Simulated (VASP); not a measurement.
Here is a VASP 6.6.1 calculation.

Contents of INCAR:

```
SYSTEM = EuRu3
ALGO = All
EDIFF = 1E-6
ENCUT = 690
GGA = PE
GGA_COMPAT = .FALSE.
ISEARCH = 1
ISIF = 2
ISMEAR = 0
ISPIN = 2
KPAR = 4
LASPH = .TRUE.
LCHARG = .FALSE.
LDAU = .TRUE.
LDAUJ = 0 0
LDAUL = 3 -1
LDAUPRINT = 1
LDAUTYPE = 2
LDAUU = 6 0
LMAXMIX = 6
LORBIT = 11
LREAL = .FALSE.
LWAVE = .FALSE.
MAGMOM = 7.29 -0.77 -0.77 -0.77
NBANDS = 42
NELM = 300
PREC = Accurate
SIGMA = 0.05
```

Contents of KPOINTS:

```
k-points
0
G
  4 4 4
  0 0 0
```

File POSCAR:

```
EuRu3
1.0
    4.1364030781      0.0000000000      0.0000000000
    0.0000000000      4.1364030781      0.0000000000
    0.0000000000      0.0000000000      4.1364030781
Eu Ru
1 3
Direct
    0.0000000000      0.0000000000      0.0000000000
    0.0000000000      0.5000000000      0.5000000000
    0.5000000000      0.5000000000      0.0000000000
    0.5000000000      0.0000000000      0.5000000000
```

Potentials or basis: VASP PAW PBE potentials, release 64 (Eu, Ru_pv).

Run with:

```sh
$ cat potpaw_PBE.64/Eu/POTCAR potpaw_PBE.64/Ru_pv/POTCAR > POTCAR
$ mpirun -np 4 vasp_std > vasp.out
```

**Question.** Estimate the site moments.

**Answer.** Eu +6.47; Ru -0.69 μB.

**Question.** What does it give for the pressure?

**Answer.** -4.9 GPa.

**Question.** Predict the net moment.

**Answer.** 4.65 μB per cell.

Eigenvalues of the final occupation matrices:
```tsv
site	spin	trace	eigenvalues
site 1 f	1	6.50	0.86 0.86 0.86 0.98 0.98 0.98 0.99
site 1 f	2	0.04	0.00 0.00 0.00 0.01 0.01 0.01 0.01
```

Caveat: the k points lie up to 0.38 Å⁻¹ apart; spin-orbit coupling is left out, which moves the levels of the heavy elements. The state reached can hang on the start; a lower one may exist.

The PBE+U single point behind this (4 atoms in its input) needed 2 min on 4 MPI ranks of Intel Xeon 6975P-C (Granite Rapids). The host was shared with other jobs.
